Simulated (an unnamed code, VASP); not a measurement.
## One calculation of As, two programs

```
CELL_PARAMETERS angstrom
1.87972 1.08526 3.32795
-1.87972 1.08526 3.32795
0.00000 -2.17052 3.32795
ATOMIC_POSITIONS crystal
As 0.23061 0.23061 0.23061
As 0.76939 0.76939 0.76939
```

Alike in both runs: functional LDA; k mesh 14 × 14 × 14; occupations gaussian, width 0.05 eV; no spin polarisation.

The unnamed code relaxed the structure, and its values are those at the end. VASP's run is a single point on that final structure, the one shown.

|  | VASP | unnamed code |
| --- | --- | --- |
| version | VASP 6.6.1 | unnamed code |
| potentials or method | VASP PAW LDA potentials, release 64 (As_d) | scalar-relativistic, plane waves, PAW |
| plane-wave cutoff (eV) | 510 | 420 |
| valence electrons in the cell | 30 | 30 |

VASP gave:

- pressure (GPa): 0.3
- rms of the force components (eV/Å): 0.015

Which values does the unnamed code return?

Pressure (GPa): 0.0; rms of the force components (eV/Å): 0.003.

LDA's correlation is that of Perdew and Zunger in VASP and of Perdew and Wang (1992) in the unnamed code.
